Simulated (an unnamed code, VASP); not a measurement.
Two plane-wave programs on Re

Contents of INCAR:

```
SYSTEM = Re
  PREC = Accurate
  ENCUT = 520
  EDIFF = 1E-6
  ISMEAR = -1
  SIGMA = 0.05
  LREAL = .FALSE.
  LASPH = .TRUE.
  NELM = 100
  ALGO = Normal
  ISIF = 2
  LWAVE = .FALSE.
  LCHARG = .FALSE.
  GGA = CA
  NBANDS = 14
```

The input KPOINTS:

```
regular mesh
0
G
  11 11 6
  0 0 0
```

POSCAR

```
Re
1.0
    2.7608000000      0.0000000000      0.0000000000
   -1.3804000000      2.3909229348      0.0000000000
    0.0000000000      0.0000000000      4.4582000000
Re
2
Direct
    0.6666666667      0.3333333333      0.7500000000
    0.3333333333      0.6666666667      0.2500000000
```

Contents of input.yaml:

```yaml
crystal:
  lattice:
    - [2.7608, 0.0, 0.0]
    - [-1.3804, 2.3909229348, 0.0]
    - [0.0, 0.0, 4.4582]
  atoms:
    - { symbol: Re, position: [0.6666666667, 0.3333333333, 0.75] }
    - { symbol: Re, position: [0.3333333333, 0.6666666667, 0.25] }
hamiltonian:
  xc: lda
  pseudopotentials: { kind: paw }
kpoints:
  mp_grid: { grid: [11, 11, 6] }
  band_path:
    path:
      - [[0.0, 0.0, 0.0], [0.5, 0.0, 0.0], [0.3333333333, 0.3333333333, 0.0], [0.0, 0.0, 0.0], [0.0, 0.0, 0.5], [0.5, 0.0, 0.5], [0.3333333333, 0.3333333333, 0.5], [0.0, 0.0, 0.5]]
      - [[0.5, 0.0, 0.5], [0.5, 0.0, 0.0]]
      - [[0.3333333333, 0.3333333333, 0.0], [0.3333333333, 0.3333333333, 0.5]]
    npoints: 14
scf:
  occupations: { method: fermi_dirac, width: 0.05 }
  n_extra_bands: 6
output:
  forces: true
  stress: true
  eigenvalues: true
  fatbands: true
  write_density: true
  write_potential: true
  elf: true
  volumetric_format: npy
```

Alike in both runs: functional LDA; k mesh 11 × 11 × 6; occupations fermi-dirac, width 0.05 eV; no spin polarisation.

|  | VASP | unnamed code |
| --- | --- | --- |
| version | VASP 6.6.1 | unnamed code |
| potentials or method | VASP PAW LDA potentials, release 64 (Re) | unnamed-code PAW |
| plane-wave cutoff (eV) | 520 | 420 |
| valence electrons in the cell | 14 | 30 |
| task | single point | band structure |

```csv
,VASP,unnamed code,unnamed code less VASP
gap on the k mesh at the Fermi level (eV),none,none,-
pressure (GPa),-8.9,-10.1,-1.20
"traceless stress, the component that is largest in VASP (GPa)",-0.36,-0.24,+0.121
```

LDA's correlation is that of Perdew and Zunger in VASP and of Perdew and Wang (1992) in the unnamed code. A gap of «none» marks a metal or a gap that the smearing closes. VASP's potentials hold 14 valence electrons a cell and the unnamed code's 30, so a difference there can come from the potentials and not from the codes.

Neither program's run includes spin-orbit coupling.

How long it took:

- unnamed code: 4.7 s of wall time on 2 threads of an Intel Xeon at 2.5 GHz (Skylake/Cascade Lake), started by `dft run input.yaml --threads 2 --pin off --max-ram 5632MiB --backend cpu --events-out ev --progress --plain --runs-dir out`.

Each time is that of a single run on a shared host, so it is rough. A time includes anything else that the run computed. The unnamed code was a development build. These times show the scale of the cost.
